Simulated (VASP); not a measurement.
# Al12H: single point with PBE

Al12H, a slab with vacuum:

```
Al H
1.0
     5.71430    0.00000    0.00000
    -2.85715    4.94873    0.00000
     0.00000    0.00000   21.60164
Al H
12 1
Direct
  0.33333 0.16667 0.18517
  0.33333 0.66667 0.18517
  0.83333 0.16667 0.18517
  0.83333 0.66667 0.18517
  0.16667 0.33333 0.29169
  0.16667 0.83333 0.29169
  0.66667 0.33333 0.29169
  0.66667 0.83333 0.29169
  0.00000 0.00000 0.39819
  0.00000 0.50000 0.39819
  0.50000 0.00000 0.39819
  0.50000 0.50000 0.39819
  0.00000 0.00000 0.49402
```

| Quantity | Value |
| --- | --- |
| Program | VASP 6.6.1 |
| Task | single point |
| Functional | PBE |
| Potentials or basis | VASP PAW PBE potentials, release 64 (Al, H) |
| Cutoff | 520 eV |
| k mesh | 6 × 6 × 1 |
| Occupations | gaussian, width 0.1 eV |
| Spin | collinear spin |
| Starting moments | [0.0, 0.0, 0.0, 0.0, 0.0, 0.0, 0.0, 0.0, 0.0, 0.0, 0.0, 0.0, 1.0] μB |

| Quantity | Value |
| --- | --- |
| Largest force | 2.242 eV/Å |
| Net moment | 0.00 μB per cell |
| Valence electrons inside the program's atomic spheres | Al 0.76, 0.78, 0.74, 0.77 (each value once); H 0.44 |

Forces on the atoms (eV/Å):
```
Al   0.066  0.038 -0.085
Al   0.000  0.000 -0.047
Al  -0.066  0.038 -0.085
Al   0.000 -0.077 -0.085
Al   0.000  0.200  0.062
Al   0.174 -0.100  0.062
Al   0.000  0.000 -0.089
Al  -0.174 -0.100  0.062
Al   0.000  0.000  2.242
Al  -0.049 -0.028 -0.082
Al   0.000  0.057 -0.082
Al   0.049 -0.028 -0.082
H    0.000  0.000 -1.794
```

Levels at points of the mesh, in eV from the Fermi level:
Spin up:
```csv
k point,band 15,band 16,band 17,band 18,band 19,band 20,band 21,band 22,band 23,band 24
"(0.00, 0.00, 0.00)",-2.75,-2.75,-1.42,-0.38,-0.38,-0.24,-0.15,-0.15,0.14,1.38
"(0.50, 0.00, 0.00)",-0.53,-0.53,-0.47,-0.25,-0.07,0.92,0.97,1.34,1.43,1.63
```
Spin down:
```
           k point  band 15  band 16  band 17  band 18  band 19  band 20  band 21  band 22  band 23  band 24
(0.00, 0.00, 0.00)    -2.75    -2.75    -1.42    -0.38    -0.38    -0.24    -0.15    -0.15     0.14     1.38
(0.50, 0.00, 0.00)    -0.53    -0.53    -0.47    -0.25    -0.07     0.92     0.97     1.34     1.43     1.63
```

Run time: 23 min on 1 thread of Intel(R) Xeon(R) Platinum 8175M CPU @ 2.50GHz (Skylake/Cascade Lake), on a shared host, peak memory 0.92 GiB.
